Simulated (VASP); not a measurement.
# PbF2 (I4/mmm) in VASP: further runs

PbF2 is run at these levels: PBE+D3(BJ); tasks: single point.

Program: VASP 6.6.1. These are calculated values, not measurements. Logs are shortened: lines on timing, memory, paths and dates and some standing lists are left out, and cuts for length are marked.

## (1) The cell of the first run

The structure is tetragonal, space group I4/mmm (No. 139). The conventional cell has a = 4.263 Å, b = 4.263 Å, c = 5.762 Å, α = 90.00°, β = 90.00°, γ = 90.00°. Within 3.4 Å of Pb (site symmetry 4/mmm) lie 8 F at 2.57 Å. Within 3.4 Å of F (site symmetry -4m2) lie 4 Pb at 2.57 Å and 6 F at 2.88 to 3.01 Å.

## (2) Single point, PBE+D3(BJ) (strain +0.015 along x and y, -0.030 along z)

The input, INCAR:

```
SYSTEM = PbF2
PREC = Accurate ; ENCUT = 520
EDIFF = 1E-6 ; ISMEAR = 0
SIGMA = 0.05 ; LREAL = .False.
LASPH = .True. ; NELM = 80
ALGO = Normal ; ISIF = 2
LWAVE = .False. ; LCHARG = .False.
GGA = PE ; IVDW = 12
NBANDS = 21
```

The input, KPOINTS:

```
Automatic mesh
0
Gamma
  8 8 8
  0 0 0
```

The input, POSCAR:

```
PbF2
1.0
    0.0000000000      3.0143977500      2.8807545000
    3.0143977500      0.0000000000      2.8807545000
    3.0143977500      3.0143977500      0.0000000000
Pb F
1 2
Direct
    0.0000000000      0.0000000000      0.0000000000
    0.2500000000      0.2500000000      0.2500000000
    0.7500000000      0.7500000000      0.7500000000
```

Potentials or basis: VASP PAW PBE potentials, release 64 (Pb_d, F).

Launch:

```console
$ cat potpaw_PBE.64/Pb_d/POTCAR potpaw_PBE.64/F/POTCAR > POTCAR
$ mpirun -np 1 vasp_std > vasp.out
```

OUTCAR:

```text
SYSTEM = PbF2
   PREC = Accurate
   ENCUT = 520
   EDIFF = 1E-6
   ISMEAR = 0
   LREAL = .False.
   LASPH = .True.
   NELM = 80
   ISIF = 2
   GGA = PE
   IVDW = 12
 IVDW          = 12

 ion  position               nearest neighbor table
   1  0.000  0.000  0.000-   3 2.57   3 2.57   3 2.57   2 2.57   2 2.57   2 2.57   3 2.57   2 2.57

   2  0.250  0.250  0.250-   1 2.57   1 2.57   1 2.57   1 2.57
   3  0.750  0.750  0.750-   1 2.57   1 2.57   1 2.57   1 2.57

  LATTYP: Found a body centered tetragonal cell.
 ALAT       =     4.2630021804
 C/A-ratio  =     1.3515144389

  Lattice vectors:

 A1 = (   0.0000000000,  -3.0143977500,  -2.8807545000)
 A2 = (   0.0000000000,   3.0143977500,  -2.8807545000)
 A3 = (   3.0143977500,   0.0000000000,   2.8807545000)

Analysis of symmetry for initial positions (statically):
=====================================================================
 Subroutine PRICEL returns:
 Original cell was already a primitive cell.

 Routine SETGRP: Setting up the symmetry group for a
 body centered tetragonal supercell.

 Subroutine GETGRP returns: Found 16 space group operations
 (whereof 16 operations were pure point group operations)
 out of a pool of 16 trial point group operations.

The static configuration has the point symmetry D_4h.

Analysis of symmetry for dynamics (positions and initial velocities):
=====================================================================
 Subroutine PRICEL returns:
 Original cell was already a primitive cell.

 Routine SETGRP: Setting up the symmetry group for a
 body centered tetragonal supercell.

 Subroutine GETGRP returns: Found 16 space group operations
 (whereof 16 operations were pure point group operations)
 out of a pool of 16 trial point group operations.

The dynamic configuration has the point symmetry D_4h.

 Subroutine INISYM returns: Found 16 space group operations
 (whereof 16 operations are pure point group operations),
 and found     1 'primitive' translations

----------------------------------------------------------------------------------------

                                     Primitive cell

  volume of cell :      52.3525

  direct lattice vectors                    reciprocal lattice vectors
     0.000000000  3.014397750  2.880754500    -0.165870612  0.165870612  0.173565641
     3.014397750  0.000000000  2.880754500     0.165870612 -0.165870612  0.173565641
     3.014397750  3.014397750  0.000000000     0.165870612  0.165870612 -0.173565641

  length of vectors
     4.169573154  4.169573154  4.263002180     0.291806702  0.291806702  0.291806702

  position of ions in fractional coordinates (direct lattice)
     0.000000000  0.000000000  0.000000000
     0.250000000  0.250000000  0.250000000
     0.750000000  0.750000000  0.750000000

  ion indices of the primitive-cell ions
   primitive index   ion index
                 1           1
                 2           2
                 3           3

----------------------------------------------------------------------------------------

 KPOINTS: Automatic mesh

Automatic generation of k-mesh.
 Grid dimensions read from file:
 generate k-points for:    8    8    8

 Generating k-lattice:

  Cartesian coordinates                     Fractional coordinates (reciprocal lattice)
    -0.020733827  0.020733827  0.021695705     0.125000000  0.000000000  0.000000000
     0.020733827 -0.020733827  0.021695705     0.000000000  0.125000000  0.000000000
     0.020733827  0.020733827 -0.021695705     0.000000000  0.000000000  0.125000000

  Length of vectors
     0.036475838  0.036475838  0.036475838

  Shift w.r.t. Gamma in fractional coordinates (k-lattice)
     0.000000000  0.000000000  0.000000000

 Subroutine IBZKPT returns following result:
 ===========================================

 Found     59 irreducible k-points:

 Following reciprocal coordinates:
            Coordinates               Weight
  0.000000  0.000000  0.000000      1.000000
  0.125000  0.000000  0.000000      8.000000
  0.250000  0.000000  0.000000      8.000000
  0.375000  0.000000  0.000000      8.000000
  0.500000  0.000000  0.000000      4.000000
  0.125000  0.125000  0.000000      2.000000
[... 16 lines left out ...]
  0.250000  0.000000  0.125000     16.000000
  0.375000  0.000000  0.125000     16.000000
 [... further k-points ...]
   k-points           NKPTS =     59   k-points in BZ     NKDIM =     59   number of bands    NBANDS=     21
   number of dos      NEDOS =    301   number of ions     NIONS =      3
   total plane-waves  NPLWV =  32768
   dimension x,y,z NGX =    32 NGY =   32 NGZ =   32
   dimension x,y,z NGXF=    64 NGYF=   64 NGZF=   64
   ions per type =               1   2
   NGX,Y,Z   is equivalent  to a cutoff of  12.76, 12.76, 12.48 a.u.
   NGXF,Y,Z  is equivalent  to a cutoff of  25.52, 25.52, 24.96 a.u.
 SYSTEM =  PbF2
   PREC   = accura    normal or accurate (medium, high low for compatibility)
   ISTART =      0    job   : 0-new  1-cont  2-samecut
   ICHARG =      2    charge: 1-file 2-atom 10-const
   ISPIN  =      1    spin polarized calculation?
   LNONCOLLINEAR =      F non collinear calculations
   LSORBIT =      F    spin-orbit coupling
   LASPH  =      T    aspherical Exc in radial PAW
   ENCUT  =  520.0 eV  38.22 Ry    6.18 a.u.   7.75  7.75  7.93*2*pi/ulx,y,z
   NELM   =     80;   NELMIN=  2; NELMDL= -5     # of ELM steps
   EDIFF  = 0.1E-05   stopping-criterion for ELM
   LREAL  =      F    real-space projection
   EDIFFG = 0.1E-04   stopping-criterion for IOM
   NSW    =      0    number of steps for IOM
   IBRION =     -1    ionic relax: 0-MD 1-quasi-New 2-CG
   NFREE  =      0    steps in history (QN), initial steepest desc. (CG)
   ISIF   =      2    stress and relaxation
   ISYM   =      2    0-nonsym 1-usesym 2-fastsym
   POTIM  = 0.5000    time-step for ionic-motion
   TEBEG  =    0.0;   TEEND  =   0.0 temperature during run
   PSTRESS=    0.0 pullay stress
   NELECT =      28.0000    total number of electrons
   NUPDOWN=      -1.0000    fix difference up-down
   EMIN   =  10.00;   EMAX   =-10.00  energy-range for DOS
   EFERMI =   0.00;   METHOD = LEGACY
   ISMEAR =     0;   SIGMA  =   0.05  broadening in eV -4-tet -1-fermi 0-gaus
   EFERMI_NEDOS =   21; number of points for ismear=-14 and -15
   IALGO  =     38    algorithm
   IMIX   =      4    mixing-type and parameters
     AMIX     =   0.40;   BMIX     =  1.00
     AMIX_MAG =   1.60;   BMIX_MAG =  1.00
  volume/ion in A,a.u.               =      17.45       117.76
  Fermi-wavevector in a.u.,A,eV,Ry     =   1.328868  2.511196 24.026381  1.765889
  Thomas-Fermi vector in A             =   2.458073
   LORBIT       =      0    0 simple, 1 ext, 2 COOP (PROOUT), +10 PAW based schemes
   GGA     = PE    functional components
   LHFCALC =     F    Hartree Fock is set to
   AEXX    =    0.0000 exact exchange contribution
   IVDW    =    12    specifies the selected vdW correction
   LEPSILON=     F    determine dielectric tensor
   LRPA    =     F    only Hartree local field effects (RPA)
 non-spin polarized calculation
 Gauss-broadening in eV      SIGMA  =   0.05
  energy-cutoff  :      520.00
  volume of cell :       52.35
 maximum number of plane-waves:      1428
   NGX = 15   NGY = 15   NGZ = 15

 number of electron      28.0000017 magnetization

 Free energy of the ion-electron system (eV)
  ---------------------------------------------------
  ext. energy  EPLUGINS =         0.00000000
  ---------------------------------------------------
  free energy    TOTEN  =       -14.32690541 eV

  energy without entropy =      -14.32690541  energy(sigma->0) =      -14.32690541

 E-fermi :   2.1783     XC(G=0):  -9.3801

 val. band max:        1.9087603263   @ k =  -0.2500   0.2500   0.5000
 cond. band min:       6.1554031836   @ k =   0.5000   0.5000   0.0000
 fundamental gap:      4.2466428573
 Fermi energy:         2.1782911812

 k-point     1 :       0.0000    0.0000    0.0000
  band No.  band energies     occupation
      1     -19.2238      2.00000
      2     -18.6080      2.00000
      3     -12.6259      2.00000
      4     -12.6259      2.00000
      5     -12.5958      2.00000
      6     -12.5689      2.00000
[... 13 lines left out ...]
     20      17.4293      0.00000
     21      19.0540      0.00000

 k-point     2 :       0.1250    0.0000    0.0000
  band No.  band energies     occupation
      1     -19.1940      2.00000
      2     -18.6346      2.00000
      3     -12.6196      2.00000
      4     -12.6081      2.00000
      5     -12.5770      2.00000
      6     -12.5690      2.00000
[... 13 lines left out ...]
     20      16.9196      0.00000
     21      18.6414      0.00000

 k-point     3 :       0.2500    0.0000    0.0000
  band No.  band energies     occupation
      1     -19.1156      2.00000
      2     -18.7050      2.00000
      3     -12.6089      2.00000
      4     -12.5956      2.00000
      5     -12.5629      2.00000
      6     -12.5490      2.00000
[... 13 lines left out ...]
     20      16.2555      0.00000
     21      17.4866      0.00000

 k-point     4 :       0.3750    0.0000    0.0000
  band No.  band energies     occupation
      1     -19.0147      2.00000
      2     -18.7953      2.00000
      3     -12.6053      2.00000
      4     -12.5975      2.00000
      5     -12.5468      2.00000
      6     -12.5354      2.00000
[... 13 lines left out ...]
     20      15.8600      0.00000
     21      16.4620      0.00000

 k-point     5 :       0.5000    0.0000    0.0000
  band No.  band energies     occupation
      1     -18.9384      2.00000
      2     -18.8672      2.00000
      3     -12.6054      2.00000
      4     -12.5995      2.00000
      5     -12.5391      2.00000
      6     -12.5282      2.00000
[... 13 lines left out ...]
     20      15.7341      0.00000
     21      16.0548      0.00000
[... 382 lines left out ...]
     20      18.2897      0.00000
     21      18.9306      0.00000

 k-point    22 :       0.1250    0.0000    0.1250
  band No.  band energies     occupation
      1     -19.1875      2.00000
      2     -18.6399      2.00000
      3     -12.6124      2.00000
      4     -12.5919      2.00000
      5     -12.5857      2.00000
      6     -12.5693      2.00000
[... 13 lines left out ...]
     20      17.3565      0.00000
     21      18.4886      0.00000

 k-point    23 :       0.2500    0.0000    0.1250
  band No.  band energies     occupation
      1     -19.1294      2.00000
      2     -18.6907      2.00000
      3     -12.5996      2.00000
      4     -12.5837      2.00000
      5     -12.5666      2.00000
      6     -12.5526      2.00000
[... 13 lines left out ...]
     20      16.9774      0.00000
     21      18.1046      0.00000

 k-point    24 :       0.3750    0.0000    0.1250
  band No.  band energies     occupation
      1     -19.0413      2.00000
      2     -18.7682      2.00000
      3     -12.5929      2.00000
      4     -12.5877      2.00000
      5     -12.5495      2.00000
      6     -12.5403      2.00000
[... 13 lines left out ...]
     20      16.5457      0.00000
     21      17.5534      0.00000

 [... further k-points ...]

------------------------ aborting loop because EDIFF is reached ----------------------------------------

 Edisp (eV)   -0.45803

 E8    (eV) :    -0.1973

  FORCE on cell =-STRESS in cart. coord.  units (eV):
  Direction    XX          YY          ZZ          XY          YZ          ZX
  --------------------------------------------------------------------------------------
  -------------------------------------------------------------------------------------
  Total      -0.05700    -0.05700     0.71513     0.00000    -0.00000     0.00000
  in kB      -1.74437    -1.74437    21.88565     0.00000    -0.00000     0.00000
  external pressure =        6.13 kB  Pullay stress =        0.00 kB

 VOLUME and BASIS-vectors are now :
 -----------------------------------------------------------------------------
  energy-cutoff  :      520.00
  volume of cell :       52.35
      direct lattice vectors                 reciprocal lattice vectors
     0.000000000  3.014397750  2.880754500    -0.165870612  0.165870612  0.173565641
     3.014397750  0.000000000  2.880754500     0.165870612 -0.165870612  0.173565641
     3.014397750  3.014397750  0.000000000     0.165870612  0.165870612 -0.173565641

 POSITION                                       TOTAL-FORCE (eV/Angst)
 -----------------------------------------------------------------------------------
      0.00000      0.00000      0.00000         0.000000      0.000000     -0.000000
      1.50720      1.50720      1.44038         0.000000      0.000000     -0.000000
      4.52160      4.52160      4.32113        -0.000000     -0.000000      0.000000
 -----------------------------------------------------------------------------------
    total drift:                                0.000000     -0.000000      0.000000

  FREE ENERGIE OF THE ION-ELECTRON SYSTEM (eV)
  ---------------------------------------------------
  free  energy   TOTEN  =       -14.7849317879 eV

  energy  without entropy=      -14.7849317879  energy(sigma->0) =      -14.78493179
```

It took 20 s on 1 thread of Intel Xeon 6975P-C (Granite Rapids), shared host; peak memory 0.21 GiB.

What came out:

| Quantity | Value |
| --- | --- |
| Free energy | -14.7849 eV |
| Pressure | 0.6 GPa |
| Band gap on the k mesh | 4.25 eV (least direct gap 4.51 eV) |
| Dispersion energy per atom | -0.153 eV |

Caveat: the cell differs from its parent crystal (strain +0.015 along x and y, -0.030 along z); spin-orbit coupling is left out, which moves the levels of the heavy elements. A k mesh can miss the band edges.

## (3) Single point, PBE+D3(BJ) (strain +0.015 along x and y, -0.015 along z)

The input, INCAR:

```
SYSTEM = PbF2
PREC = Accurate
ENCUT = 520
EDIFF = 1E-6
ISMEAR = 0
SIGMA = 0.05
LREAL = .FALSE.
LASPH = .TRUE.
NELM = 60
ALGO = Normal
ISIF = 2
LWAVE = .FALSE.
LCHARG = .TRUE.
GGA = PE
IVDW = 12
LELF = .TRUE.
LVHAR = .TRUE.
NBANDS = 21
```

The input, KPOINTS:

```
regular mesh
0
G
  8 8 8
  0 0 0
```

The input, POSCAR:

```
PbF2
1.0
    0.0000000000      3.0143977500      2.9253022500
    3.0143977500      0.0000000000      2.9253022500
    3.0143977500      3.0143977500      0.0000000000
Pb F
1 2
Direct
    0.0000000000      0.0000000000      0.0000000000
    0.2500000000      0.2500000000      0.2500000000
    0.7500000000      0.7500000000      0.7500000000
```

Potentials or basis: VASP PAW PBE potentials, release 64 (Pb_d, F).

Launch:

```console
$ cat potpaw_PBE.64/Pb_d/POTCAR potpaw_PBE.64/F/POTCAR > POTCAR
$ mpirun -np 1 vasp_std > vasp.out
```

Wall time 21 s (1 thread of Intel Xeon 6975P-C (Granite Rapids), shared host); peak memory 0.22 GiB.

It converged, with:

- Free energy: -14.7935 eV
- Pressure: -0.4 GPa
- Band gap on the k mesh: 4.31 eV (least direct gap 4.53 eV)
- Dispersion energy per atom: -0.150 eV

Stress tensor (GPa, compression positive):
```
-0.97  0.00  0.00
 0.00 -0.97  0.00
 0.00  0.00  0.60
```

Levels at points of the mesh, in eV from the valence-band top:
```csv
k point,band 12,band 13,band 14,band 15,band 16,band 17
"(0.00, 0.00, 0.00)",-1.97,-1.97,-1.77,6.60,6.74,6.74
"(0.50, 0.00, 0.00)",-2.09,-2.05,-0.08,4.96,7.52,7.57
"(0.50, 0.50, 0.00)",-1.53,-1.40,-0.31,4.31,7.74,7.74
"(0.50, 0.00, 0.50)",-1.53,-1.41,-0.15,4.38,7.67,7.88
```

Caveat: the cell differs from its parent crystal (strain +0.015 along x and y, -0.015 along z); spin-orbit coupling is left out, which moves the levels of the heavy elements. A k mesh can miss the band edges.
